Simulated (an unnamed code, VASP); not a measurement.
## One calculation of NaCl, two programs

```xyz
2
Lattice="2.8028 0.0000 0.0000 0.0000 2.8028 0.0000 0.0000 0.0000 2.8600" Properties=species:S:1:pos:R:3 pbc="T T T"
Na    0.0000    0.0000    0.0000
Cl    1.4014    1.4014    1.4300
```

Change from the starting cell: equal xx and yy strain of -2 %.

Alike in both runs: task single point; functional PBE; k mesh 8 × 8 × 8; occupations fermi-dirac, width 0.02 eV; no spin polarisation.

|  | VASP | unnamed code |
| --- | --- | --- |
| version | VASP 6.6.1 | unnamed code |
| potentials or method | VASP PAW PBE potentials, release 64 (Na_pv, Cl), cutoff 500 eV | all-electron LAPW, scalar-relativistic |

VASP gave:

```
gap on the k mesh at the Fermi level (eV)                     : 4.15
pressure (GPa)                                                : 76.2
traceless stress, the component that is largest in VASP (GPa) : -3.72
```

Question: Which values does the unnamed code return?

Answer: gap on the k mesh at the Fermi level (eV): 4.10; pressure (GPa): 75.9; traceless stress, the component that is largest in VASP (GPa): -3.74.

Both programs put the cell under a high pressure, so it lies far from rest at this level. The unnamed code ran all-electron here, and VASP with PAW potentials.

Noted on VASP's run: the cell as given lies far from equilibrium.

How long it took:

|  | VASP | unnamed code |
| --- | --- | --- |
| wall time | not given | 3.4 s |
| run on | 1 core | 1 thread |
| processor | Intel Xeon 8259CL | AMD EPYC 9B45 (Zen 5) |
| launch command | `mpirun -np 1 vasp_std > vasp.out` | `dft run input.yaml --threads 1 --pin off --max-ram 3072MiB --backend cpu --events-out ev --progress --plain --runs-dir out` |

Each run was timed once on a shared host, so it is rough. A run may also have computed things that aren't shown. The unnamed code was a development build. These times show the scale of the cost.
